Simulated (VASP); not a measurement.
A run of VASP 6.6.1 is set up as follows.

Contents of POSCAR:

```
Yb
1.0
    0.0000000000      2.6007719608      2.6007719608
    2.6007719608      0.0000000000      2.6007719608
    2.6007719608      2.6007719608      0.0000000000
Yb
1
Direct
    0.0000000000      0.0000000000      0.0000000000
```

File INCAR.step1:

```
PREC = Accurate ; ENCUT = 520
ISMEAR = -1 ; SIGMA = 0.05
LREAL = F ; LASPH = T
NELM = 150 ; ISPIN = 2
MAGMOM = 1 ; LMAXMIX = 6
NBANDS = 22 ; GGA = PE
ALGO = Normal ; EDIFF = 1E-4
LWAVE = T ; LCHARG = F
```

INCAR.step2

```
PREC = Accurate ; ENCUT = 520
EDIFF = 1E-7 ; ISMEAR = -1
SIGMA = 0.05 ; LREAL = F
LASPH = T ; NELM = 150
ALGO = Normal ; ISIF = 2
LWAVE = F ; LCHARG = F
ISPIN = 2 ; MAGMOM = 1
LORBIT = 11 ; LMAXMIX = 6
METAGGA = R2SCAN ; LMIXTAU = T
NBANDS = 22 ; ISTART = 1
```

File KPOINTS:

```
regular mesh
0
Gamma
  17 17 17
```

Potentials or basis: VASP PAW PBE potentials, release 64 (Yb).

Command:

```sh
$ cat potpaw_PBE.64/Yb/POTCAR > POTCAR
$ cp INCAR.step1 INCAR
$ mpirun -np 1 vasp_std > vasp.out
$ cp INCAR.step2 INCAR
$ mpirun -np 1 vasp_std > vasp.out
```

Question: Predict the pressure.

Answer: -0.3 GPa.

Question: Estimate the band gap on the k mesh.

Answer: Zero (filled and empty bands overlap).

Question: Predict the net moment.

Answer: 0.00 μB per cell.

Caveat: the PAW data sets were made with another functional, which shifts forces and pressure a little; spin-orbit coupling is left out, which moves the levels of the heavy elements. The state reached can hang on the start; a lower one may exist.

Time and hardware: the r2SCAN single point behind this needed 81 min of wall time on one MPI rank of virtual AMD Turin. The host was shared with other jobs, which can slow a run.
